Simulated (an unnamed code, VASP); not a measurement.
# ZnCu: VASP beside the unnamed code

```
Cu Zn
1.0
     0.00000    2.92244    2.92244
     2.92244    0.00000    2.92244
     2.92244    2.92244    0.00000
Cu Zn
2 2
Direct
  0.50000 0.50000 0.50000
  0.75000 0.75000 0.75000
  0.00000 0.00000 0.00000
  0.25000 0.25000 0.25000
```

Alike in both runs: functional r2SCAN; k mesh 6 × 6 × 6; occupations gaussian, width 0.1 eV; no spin polarisation.

The unnamed code relaxed the structure, and its values are those at the end. VASP's run is a single point on that final structure, the one shown.

|  | VASP | unnamed code |
| --- | --- | --- |
| version | VASP 6.6.1 | unnamed code |
| potentials or method | VASP PAW PBE potentials, release 64 (Cu, Zn) | scalar-relativistic, plane waves, PAW |
| plane-wave cutoff (eV) | 660 | 500 |
| valence electrons in the cell | 46 | 62 |

```tsv
	VASP	unnamed code	unnamed code less VASP
gap on the k mesh at the Fermi level (eV)	none	none	-
pressure (GPa)	0.4	-0.1	-0.51
```

VASP's potentials were made for PBE, not for r2SCAN. A gap of «none» marks a metal or a gap that the smearing closes. With one functional, cell and mesh, what is left measures potentials, basis and numerics. VASP's potentials hold 46 valence electrons a cell and the unnamed code's 62, so a difference there can come from the potentials and not from the codes.

How long it took:

- unnamed code: 33 s of wall time on 1 thread of an Arm Neoverse V1, started by `dft run input.yaml --threads 1 --pin off --max-ram 2560MiB --backend cpu --events-out ev --progress --plain --runs-dir out`.

Each time is that of a single run on a shared host, so it is rough. The unnamed code's time covers its whole relaxation, of 5 steps. The unnamed code was a development build.
